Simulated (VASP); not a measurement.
# ZnS (P6_3mc) in VASP: notebook

The runs below take ZnS through single point, with PBE.

Everything below comes from runs of VASP 6.6.1. Logs are shortened: lines on timing, memory, paths and dates and some standing lists are left out, and cuts for length are marked.

**1. The cell of the first run**

The structure is hexagonal, space group P6_3mc (No. 186). Conventional cell: a = 3.845 Å, b = 3.845 Å, c = 6.306 Å, α = 90.00°, β = 90.00°, γ = 120.00°. Zn (site symmetry 3m) has 4 S at 2.36 Å within 3.1 Å. Within 3.1 Å of S (site symmetry 3m) lie 4 Zn at 2.36 Å.

**2. Single point, PBE**

File INCAR:

```
SYSTEM = ZnS
PREC = Accurate
ENCUT = 500
EDIFF = 1E-6
ISMEAR = 0
SIGMA = 0.02
LREAL = .False.
LASPH = .True.
NELM = 120
ALGO = Normal
ISIF = 2
LWAVE = .False.
LCHARG = .True.
GGA = PE
LELF = .True.
LVHAR = .True.
NBANDS = 26
GGA_COMPAT = .False.
```

File KPOINTS:

```
Automatic mesh
0
Gamma
  9 9 4
  0 0 0
```

File POSCAR:

```
ZnS
1.0
    3.8451345627      0.0000000000      0.0000000000
   -1.9225672814      3.3299842123      0.0000000000
    0.0000000000      0.0000000000      6.3057239610
Zn S
2 2
Direct
    0.3333333333      0.6666666667      0.0002431805
    0.6666666667      0.3333333333      0.5002431805
    0.3333333333      0.6666666667      0.3747568195
    0.6666666667      0.3333333333      0.8747568195
```

Potentials or basis: VASP PAW PBE potentials, release 64 (Zn, S).

Command:

```console
> cat potpaw_PBE.64/Zn/POTCAR potpaw_PBE.64/S/POTCAR > POTCAR
> mpirun -np 1 vasp_std > vasp.out
```

OUTCAR:

```text
SYSTEM = ZnS
   PREC = Accurate
   ENCUT = 500
   EDIFF = 1E-6
   ISMEAR = 0
   LREAL = .False.
   LASPH = .True.
   NELM = 120
   ISIF = 2
   GGA = PE

 ion  position               nearest neighbor table
   1  0.333  0.667  0.000-   4 2.36   4 2.36   4 2.36   3 2.36
   2  0.667  0.333  0.500-   3 2.36   3 2.36   3 2.36   4 2.36
   3  0.333  0.667  0.375-   2 2.36   2 2.36   2 2.36   1 2.36
   4  0.667  0.333  0.875-   1 2.36   1 2.36   1 2.36   2 2.36

  LATTYP: Found a hexagonal cell.
 ALAT       =     3.8451345627
 C/A-ratio  =     1.6399228319

  Lattice vectors:

 A1 = (   3.8451345627,   0.0000000000,   0.0000000000)
 A2 = (  -1.9225672814,   3.3299842123,   0.0000000000)
 A3 = (   0.0000000000,   0.0000000000,   6.3057239610)

Analysis of symmetry for initial positions (statically):
=====================================================================
 Subroutine PRICEL returns:
 Original cell was already a primitive cell.

 Routine SETGRP: Setting up the symmetry group for a
 hexagonal supercell.

 Subroutine GETGRP returns: Found 12 space group operations
 (whereof  6 operations were pure point group operations)
 out of a pool of 24 trial point group operations.

The static configuration has the point symmetry C_3v.
 The point group associated with its full space group is C_6v.

Analysis of symmetry for dynamics (positions and initial velocities):
=====================================================================
 Subroutine PRICEL returns:
 Original cell was already a primitive cell.

 Routine SETGRP: Setting up the symmetry group for a
 hexagonal supercell.

 Subroutine GETGRP returns: Found 12 space group operations
 (whereof  6 operations were pure point group operations)
 out of a pool of 24 trial point group operations.

The dynamic configuration has the point symmetry C_3v.
 The point group associated with its full space group is C_6v.

 Subroutine INISYM returns: Found 12 space group operations
 (whereof  6 operations are pure point group operations),
 and found     1 'primitive' translations

----------------------------------------------------------------------------------------

                                     Primitive cell

  volume of cell :      80.7400

  direct lattice vectors                    reciprocal lattice vectors
     3.845134563  0.000000000  0.000000000     0.260068922  0.150150862  0.000000000
    -1.922567281  3.329984212  0.000000000     0.000000000  0.300301724  0.000000000
     0.000000000  0.000000000  6.305723961     0.000000000  0.000000000  0.158586073

  length of vectors
     3.845134563  3.845134563  6.305723961     0.300301724  0.300301724  0.158586073

  position of ions in fractional coordinates (direct lattice)
     0.333333333  0.666666667  0.000243181
     0.666666667  0.333333333  0.500243181
     0.333333333  0.666666667  0.374756820
     0.666666667  0.333333333  0.874756820

  ion indices of the primitive-cell ions
   primitive index   ion index
                 1           1
                 2           2
                 3           3
                 4           4

----------------------------------------------------------------------------------------

 KPOINTS: Automatic mesh

Automatic generation of k-mesh.
 Grid dimensions read from file:
 generate k-points for:    9    9    4

 Generating k-lattice:

  Cartesian coordinates                     Fractional coordinates (reciprocal lattice)
     0.028896547  0.016683429  0.000000000     0.111111111  0.000000000  0.000000000
     0.000000000  0.033366858  0.000000000     0.000000000  0.111111111  0.000000000
     0.000000000  0.000000000  0.039646518     0.000000000  0.000000000  0.250000000

  Length of vectors
     0.033366858  0.033366858  0.039646518

  Shift w.r.t. Gamma in fractional coordinates (k-lattice)
     0.000000000  0.000000000  0.000000000

 Subroutine IBZKPT returns following result:
 ===========================================

 Found     36 irreducible k-points:

 Following reciprocal coordinates:
            Coordinates               Weight
  0.000000  0.000000  0.000000      1.000000
  0.111111  0.000000  0.000000      6.000000
  0.222222 -0.000000  0.000000      6.000000
  0.333333  0.000000  0.000000      6.000000
  0.444444 -0.000000  0.000000      6.000000
  0.111111  0.111111  0.000000      6.000000
[... 16 lines left out ...]
  0.333333  0.222222  0.250000     24.000000
  0.333333  0.333333  0.250000      4.000000
 [... further k-points ...]
   k-points           NKPTS =     36   k-points in BZ     NKDIM =     36   number of bands    NBANDS=     26
   number of dos      NEDOS =    301   number of ions     NIONS =      4
   total plane-waves  NPLWV =  37632
   dimension x,y,z NGX =    28 NGY =   28 NGZ =   48
   dimension x,y,z NGXF=    56 NGYF=   56 NGZF=   96
   ions per type =               2   2
   NGX,Y,Z   is equivalent  to a cutoff of  12.11, 12.11, 12.65 a.u.
   NGXF,Y,Z  is equivalent  to a cutoff of  24.21, 24.21, 25.31 a.u.
 SYSTEM =  ZnS
   PREC   = accura    normal or accurate (medium, high low for compatibility)
   ISTART =      0    job   : 0-new  1-cont  2-samecut
   ICHARG =      2    charge: 1-file 2-atom 10-const
   ISPIN  =      1    spin polarized calculation?
   LNONCOLLINEAR =      F non collinear calculations
   LSORBIT =      F    spin-orbit coupling
   LASPH  =      T    aspherical Exc in radial PAW
   ENCUT  =  500.0 eV  36.75 Ry    6.06 a.u.   7.01  7.01 11.50*2*pi/ulx,y,z
   NELM   =    120;   NELMIN=  2; NELMDL= -5     # of ELM steps
   EDIFF  = 0.1E-05   stopping-criterion for ELM
   LREAL  =      F    real-space projection
   EDIFFG = 0.1E-04   stopping-criterion for IOM
   NSW    =      0    number of steps for IOM
   IBRION =     -1    ionic relax: 0-MD 1-quasi-New 2-CG
   NFREE  =      0    steps in history (QN), initial steepest desc. (CG)
   ISIF   =      2    stress and relaxation
   ISYM   =      2    0-nonsym 1-usesym 2-fastsym
   POTIM  = 0.5000    time-step for ionic-motion
   TEBEG  =    0.0;   TEEND  =   0.0 temperature during run
   PSTRESS=    0.0 pullay stress
   NELECT =      36.0000    total number of electrons
   NUPDOWN=      -1.0000    fix difference up-down
   EMIN   =  10.00;   EMAX   =-10.00  energy-range for DOS
   EFERMI =   0.00;   METHOD = LEGACY
   ISMEAR =     0;   SIGMA  =   0.02  broadening in eV -4-tet -1-fermi 0-gaus
   EFERMI_NEDOS =   21; number of points for ismear=-14 and -15
   IALGO  =     38    algorithm
   IMIX   =      4    mixing-type and parameters
     AMIX     =   0.40;   BMIX     =  1.00
     AMIX_MAG =   1.60;   BMIX_MAG =  1.00
  volume/ion in A,a.u.               =      20.18       136.22
  Fermi-wavevector in a.u.,A,eV,Ry     =   1.250680  2.363442 21.282230  1.564200
  Thomas-Fermi vector in A             =   2.384663
   LORBIT       =      0    0 simple, 1 ext, 2 COOP (PROOUT), +10 PAW based schemes
   GGA     = PE    functional components
   LHFCALC =     F    Hartree Fock is set to
   AEXX    =    0.0000 exact exchange contribution
   IVDW    =     0    specifies the selected vdW correction
   LEPSILON=     F    determine dielectric tensor
   LRPA    =     F    only Hartree local field effects (RPA)
 non-spin polarized calculation
 Gauss-broadening in eV      SIGMA  =   0.02
  energy-cutoff  :      500.00
  volume of cell :       80.74
 maximum number of plane-waves:      2061
 NGX is ok and might be reduce to    28

 number of electron      36.0000007 magnetization

 Free energy of the ion-electron system (eV)
  ---------------------------------------------------
  ext. energy  EPLUGINS =         0.00000000
  ---------------------------------------------------
  free energy    TOTEN  =       -13.69325236 eV

  energy without entropy =      -13.69325236  energy(sigma->0) =      -13.69325236

 E-fermi :   2.0415     XC(G=0):  -9.5163

 val. band max:        1.9138593663   @ k =   0.0000   0.0000   0.0000
 cond. band min:       3.9954911897   @ k =   0.0000   0.0000   0.0000
 fundamental gap:      2.0816318235
 Fermi energy:         2.0415382028

 k-point     1 :       0.0000    0.0000    0.0000
  band No.  band energies     occupation
      1     -11.0940      2.00000
      2     -10.2051      2.00000
      3      -4.3419      2.00000
      4      -4.3300      2.00000
      5      -4.3300      2.00000
      6      -4.2519      2.00000
[... 18 lines left out ...]
     25       9.5918      0.00000
     26      11.0418      0.00000

 k-point     2 :       0.1111    0.0000    0.0000
  band No.  band energies     occupation
      1     -11.0144      2.00000
      2     -10.1608      2.00000
      3      -4.3383      2.00000
      4      -4.3218      2.00000
      5      -4.3143      2.00000
      6      -4.2427      2.00000
[... 18 lines left out ...]
     25       9.9547      0.00000
     26      10.5796      0.00000

 k-point     3 :       0.2222   -0.0000    0.0000
  band No.  band energies     occupation
      1     -10.7956      2.00000
      2     -10.0517      2.00000
      3      -4.3385      2.00000
      4      -4.2892      2.00000
      5      -4.2785      2.00000
      6      -4.2007      2.00000
[... 18 lines left out ...]
     25      10.1144      0.00000
     26      10.7928      0.00000

 k-point     4 :       0.3333    0.0000    0.0000
  band No.  band energies     occupation
      1     -10.5023      2.00000
      2      -9.9436      2.00000
      3      -4.3234      2.00000
      4      -4.2470      2.00000
      5      -4.2449      2.00000
      6      -4.1064      2.00000
[... 18 lines left out ...]
     25      10.5222      0.00000
     26      11.5045      0.00000
[... 496 lines left out ...]
      1     -10.2887      2.00000
      2      -9.9735      2.00000
      3      -4.2721      2.00000
      4      -4.2551      2.00000
      5      -4.1638      2.00000
      6      -4.1401      2.00000
[... 18 lines left out ...]
     25      10.2251      0.00000
     26      11.3530      0.00000

 k-point    23 :       0.3333    0.2222    0.2500
  band No.  band energies     occupation
      1     -10.0969      2.00000
      2      -9.9380      2.00000
      3      -4.2755      2.00000
      4      -4.2084      2.00000
      5      -4.1459      2.00000
      6      -4.0699      2.00000
[... 18 lines left out ...]
     25      11.0680      0.00000
     26      11.6785      0.00000

 k-point    24 :       0.3333    0.3333    0.2500
  band No.  band energies     occupation
      1      -9.9783      2.00000
      2      -9.9783      2.00000
      3      -4.2720      2.00000
      4      -4.1646      2.00000
      5      -4.1645      2.00000
      6      -4.0615      2.00000
[... 18 lines left out ...]
     25      11.8968      0.00000
     26      12.0653      0.00000

 [... further k-points ...]

------------------------ aborting loop because EDIFF is reached ----------------------------------------

  FORCE on cell =-STRESS in cart. coord.  units (eV):
  Direction    XX          YY          ZZ          XY          YZ          ZX
  --------------------------------------------------------------------------------------
  -------------------------------------------------------------------------------------
  Total        0.0685322      0.0685322      0.0681836     -0.0000000      0.0000000      0.0000000
  in kB        1.3599307      1.3599307      1.3530123     -0.0000000      0.0000000      0.0000000
  external PRESSURE =       1.3576246 kB  Pullay stress =       0.0000000 kB

 VOLUME and BASIS-vectors are now :
 -----------------------------------------------------------------------------
  energy-cutoff  :      500.00
  volume of cell :       80.74
      direct lattice vectors                 reciprocal lattice vectors
     3.845134563  0.000000000  0.000000000     0.260068922  0.150150862  0.000000000
    -1.922567281  3.329984212  0.000000000     0.000000000  0.300301724  0.000000000
     0.000000000  0.000000000  6.305723961     0.000000000  0.000000000  0.158586073

 POSITION                                       TOTAL-FORCE (eV/Angst)
 -----------------------------------------------------------------------------------
     -0.00000      2.21999      0.00153         0.000000      0.000000      0.000318
      1.92257      1.10999      3.15440         0.000000     -0.000000      0.000318
     -0.00000      2.21999      2.36311        -0.000000     -0.000000     -0.000318
      1.92257      1.10999      5.51598        -0.000000      0.000000     -0.000318
 -----------------------------------------------------------------------------------
    total drift:                               -0.000000     -0.000001     -0.000517

  FREE ENERGIE OF THE ION-ELECTRON SYSTEM (eV)
  ---------------------------------------------------
  free  energy   TOTEN  =       -13.6932523633 eV

  energy  without entropy=      -13.6932523633  energy(sigma->0) =      -13.69325236
```

Wall time 44 s (1 thread of Intel Xeon 8481C, shared host); peak memory 0.22 GiB.

What came out:

| Item | Value |
| --- | --- |
| Free energy | -13.6933 eV |
| Pressure | 0.1 GPa |
| Band gap on the k mesh | 2.08 eV |

**3. Single point, PBE**

This run uses another cell than the first one, of 19.81 Å³/atom.

File INCAR:

```
ALGO = Normal
EDIFF = 1E-6
ENCUT = 500
GGA = PE
GGA_COMPAT = False
ISIF = 2
ISMEAR = 0
LASPH = True
LCHARG = True
LELF = True
LREAL = False
LVHAR = True
LWAVE = False
NBANDS = 26
NELM = 120
PREC = Accurate
SIGMA = 0.1
```

File KPOINTS:

```
k-points
0
Gamma
  6 6 4
```

File POSCAR:

```
ZnS
1.0
    3.8230000000      0.0000000000      0.0000000000
   -1.9115000000      3.3108151187      0.0000000000
    0.0000000000      0.0000000000      6.2610000000
Zn S
2 2
Direct
    0.3333333333      0.6666666667      0.0000000000
    0.6666666667      0.3333333333      0.5000000000
    0.3333333333      0.6666666667      0.3750000000
    0.6666666667      0.3333333333      0.8750000000
```

Potentials or basis: VASP PAW PBE potentials, release 64 (Zn, S).

Command:

```console
> cat potpaw_PBE.64/Zn/POTCAR potpaw_PBE.64/S/POTCAR > POTCAR
> mpirun -np 1 vasp_std > vasp.out
```

Run time: 27 s. Hardware: 1 thread of Intel Xeon 8481C, shared host; peak memory 0.19 GiB.

The run converged. Its results:

| Quantity | Value |
| --- | --- |
| Free energy | -13.6823 eV |
| Pressure | 1.5 GPa |
| Largest force | 0.014 eV/Å |
| Band gap on the k mesh | 2.17 eV |

Forces in eV/Å, atoms in the order of the input:
```
Zn   0.000  0.000  0.014
Zn   0.000  0.000  0.014
S    0.000  0.000 -0.014
S    0.000  0.000 -0.014
```

Levels at points of the mesh, in eV from the valence-band top:
```tsv
k point	band 16	band 17	band 18	band 19	band 20	band 21
(0.00, 0.00, 0.00)	-0.07	0.00	0.00	2.17	3.07	6.31
(0.50, 0.00, 0.00)	-2.21	-1.65	-0.88	3.67	4.23	5.14
(0.00, 0.00, 0.50)	-0.46	-0.46	-0.46	3.53	3.53	6.77
(0.50, 0.00, 0.50)	-1.60	-1.59	-1.59	3.55	3.55	5.23
```

**4. Single point, PBE**

File INCAR:

```
PREC = Accurate
ENCUT = 500
EDIFF = 1E-6
ISMEAR = 0
SIGMA = 0.02
LREAL = False
LASPH = True
NELM = 120
ALGO = Normal
ISIF = 2
LWAVE = False
LCHARG = True
GGA = PE
LELF = True
LVHAR = True
NBANDS = 26
GGA_COMPAT = False
```

File KPOINTS:

```
Automatic mesh
0
Gamma
  9 9 6
```

File POSCAR:

```
ZnS
1.0
    3.8451345627      0.0000000000      0.0000000000
   -1.9225672814      3.3299842123      0.0000000000
    0.0000000000      0.0000000000      6.3057239610
Zn S
2 2
Direct
    0.3333333333      0.6666666667      0.0002431805
    0.6666666667      0.3333333333      0.5002431805
    0.3333333333      0.6666666667      0.3747568195
    0.6666666667      0.3333333333      0.8747568195
```

Command:

```console
> cat potpaw_PBE.64/Zn/POTCAR potpaw_PBE.64/S/POTCAR > POTCAR
> mpirun -np 1 vasp_std > vasp.out
```

Wall time 88 s (1 thread of Intel Xeon 8481C, shared host); peak memory 0.23 GiB.

It converged, with:

```yaml
Free_energy: -13.6933 eV
Pressure: 0.1 GPa
Band_gap_on_the_k_mesh: 2.08 eV
```

Levels at points of the mesh, in eV from the valence-band top:
```tsv
k point	band 15	band 16	band 17	band 18	band 19	band 20	band 21	band 22
(0.00, 0.00, 0.00)	-0.86	-0.07	0.00	0.00	2.08	3.05	6.33	6.33
(0.00, 0.00, 0.50)	-0.45	-0.45	-0.45	-0.45	3.48	3.48	6.76	6.76
```

**5. Summary**

| cell | k mesh | smearing | gap on the mesh (eV) | pressure (GPa) |
| --- | --- | --- | --- | --- |
| a = 3.845, b = 3.845, c = 6.306 Å, angles 90.0, 90.0, 120.0°, 4 atoms, atomic positions A | 9 × 9 × 4 | gaussian 0.02 eV | 2.08 | 0.1 |
| a = 3.823, b = 3.823, c = 6.261 Å, angles 90.0, 90.0, 120.0°, 4 atoms, atomic positions B | 6 × 6 × 4 | gaussian 0.1 eV | 2.17 | 1.5 |
| a = 3.845, b = 3.845, c = 6.306 Å, angles 90.0, 90.0, 120.0°, 4 atoms, atomic positions A | 9 × 9 × 6 | gaussian 0.02 eV | 2.08 | 0.1 |

Alike in all rows: task single point; level PBE; potentials or basis VASP PAW PBE potentials, release 64 (Zn, S); no spin polarisation; cutoff (eV) 500.

Absolute energies hang on the potentials; compare differences alone.
